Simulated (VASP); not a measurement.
# NaTiF2: density of states with PBE+U

NaTiF2:

```
Ti Na F
1.0
     1.55299    2.63707   -0.00107
    -1.55842    2.64020    0.00695
    -1.57246    0.88782    6.19572
Ti Na F
1 1 2
Cartesian
  -1.5567 2.6413 0.0257
  -1.6080 4.3264 3.2063
  -1.6309 2.5383 5.0348
  -0.0481 3.5985 1.1419
```

```json
{
 "Program": "VASP 6.6.1",
 "Task": "density of states",
 "Functional": "PBE",
 "Potentials or basis": "VASP PAW PBE potentials, release 64 (Ti_sv, Na_pv, F)",
 "Cutoff": "520 eV",
 "k mesh": "7 × 7 × 3",
 "Occupations": "tetrahedron, width 0.1 eV",
 "Spin": "no spin polarisation",
 "Hubbard terms": "Ti d U = 3.24 eV",
 "Dipole correction": "no",
 "k mesh for the DOS": "11 × 11 × 5",
 "Occupations for the DOS": "tetrahedron",
 "Further INCAR settings": "ALGO = Normal; EDIFF = 1e-07"
}
```

```json
{
 "Valence electrons inside the program's atomic spheres": "Ti 10.24; Na 6.12; F 6.12, 6.13"
}
```

Levels at points of the mesh, in eV from the Fermi level:
| k point | band 13 | band 14 | band 15 | band 16 | band 17 | band 18 | band 19 | band 20 |
| --- | --- | --- | --- | --- | --- | --- | --- | --- |
| (0.00, 0.00, 0.00) | -8.76 | -8.44 | -8.40 | -2.59 | -0.37 | -0.08 | 0.32 | 1.94 |

Eigenvalues of the final occupation matrices:
```csv
site,spin,trace,eigenvalues
site 1 d,1,1.04,0.07 0.09 0.09 0.36 0.43
site 1 d,2,1.04,0.07 0.09 0.09 0.36 0.43
```

Run time: 3.1 min on 1 thread of AMD EPYC 9R45 96-Core Processor (Zen 5) (shared host), peak memory 0.37 GiB.

Caveat: an odd number of electrons without spin polarisation forces a metal; a magnetic or distorted state may lie lower; U without spin polarisation on a metal has little footing.
